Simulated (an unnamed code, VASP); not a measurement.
## One calculation of Co2HgSe2, two programs

```xyz
5
Lattice="0.0000 3.7441 0.0000 3.7441 0.0000 0.0000 1.8720 1.8720 -6.5668" Properties=species:S:1:pos:R:3 pbc="T T T"
Hg    0.0000    0.0000    0.0000
Se    1.8720    1.8720   -1.9215
Se    3.7441    3.7441   -4.6454
Co    1.8720    3.7441   -3.2834
Co    3.7441    1.8720   -3.2834
```

Alike in both runs: task relaxation of cell and atoms; functional PBE; k mesh 5 × 5 × 5; occupations fermi-dirac, width 0.005 eV; no spin polarisation; Hubbard terms Co d U = 1.0 eV.

```csv
,VASP,unnamed code
version,VASP 6.6.1,unnamed code
potentials or method,"VASP PAW PBE potentials, release 64 (Hg, Se, Co), cutoff 600 eV",PAW plane waves
valence electrons in the cell,42,86
```

```csv
,VASP,unnamed code,unnamed code less VASP
"gap on the k mesh at the Fermi level, each at its own relaxed structure (eV)",none,none,-
relaxed volume (Å³/atom),22.67,23.00,+0.332
relaxed length of the cell vector where the two differ most in proportion (Å),8.984,9.091,+0.1074
```

The programs project onto different local orbitals, so the same U acts differently, and such runs can settle in different states. A gap of «none» marks a metal or a gap that the smearing closes. VASP's potentials hold 42 valence electrons a cell and the unnamed code's 86, so a difference there can come from the potentials and not from the codes. The unnamed code's warnings: filled band counts differ across k points.

Neither program's run includes spin-orbit coupling. Noted on VASP's run: the volume moved by over 15 %.

How long it took:

- unnamed code: 150 s of wall time on 1 thread of an Arm Neoverse V2, started by `dft run input.yaml --threads 1 --pin off --max-ram 2560MiB --backend cpu --events-out ev --progress --plain --runs-dir out`.

Each run was timed once on a shared host, so it is rough. The unnamed code's time covers its whole relaxation, of 20 steps. The unnamed code was a development build. These times show the scale of the cost.
